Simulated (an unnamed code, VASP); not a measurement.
**Two plane-wave programs on Be3ZnTe4**

```
Be Zn Te
1.0
    -2.74646    2.74646    5.46006
     2.74646   -2.74646    5.46006
     2.74646    2.74646   -5.46006
Be Zn Te
3 1 4
Direct
  0.75000 0.25000 0.50000
  0.25000 0.75000 0.50000
  0.00000 0.00000 0.00000
  0.50000 0.50000 0.00000
  0.50000 0.00000 0.50000
  0.00000 0.50000 0.50000
  0.23271 0.23271 0.00000
  0.76729 0.76729 0.00000
```

Alike in both runs: functional PBE; k mesh 4 × 4 × 4; occupations gaussian, width 0.1 eV; no spin polarisation.

The unnamed code relaxed the structure, and its values are those at the end. VASP's run is a single point on that final structure, the one shown.

|  | VASP | unnamed code |
| --- | --- | --- |
| version | VASP 6.6.1 | unnamed code |
| potentials or method | VASP PAW PBE potentials, release 64 (Be, Zn, Te), cutoff 600 eV | scalar-relativistic, plane waves, PAW |
| valence electrons in the cell | 42 | 82 |

```tsv
	VASP	unnamed code	unnamed code less VASP
gap on the k mesh at the Fermi level (eV)	none	none	-
pressure (GPa)	0.1	0.0	-0.07
```

A gap of «none» marks a metal or a gap that the smearing closes. With one functional, cell and mesh, what is left measures potentials, basis and numerics. VASP's potentials hold 42 valence electrons a cell and the unnamed code's 82, so a difference there can come from the potentials and not from the codes.

The k mesh is coarse, so the values compare programs but aren't converged. Neither program's run includes spin-orbit coupling.

How long it took:

- unnamed code: 53 s of wall time on 1 thread of an Arm Neoverse V1, started by `dft run input.yaml --threads 1 --pin off --max-ram 2560MiB --backend cpu --events-out ev --progress --plain --runs-dir out`.

Each run was timed once on a shared host, so it is rough. The unnamed code's time covers its whole relaxation, of 5 steps. The unnamed code was a development build.
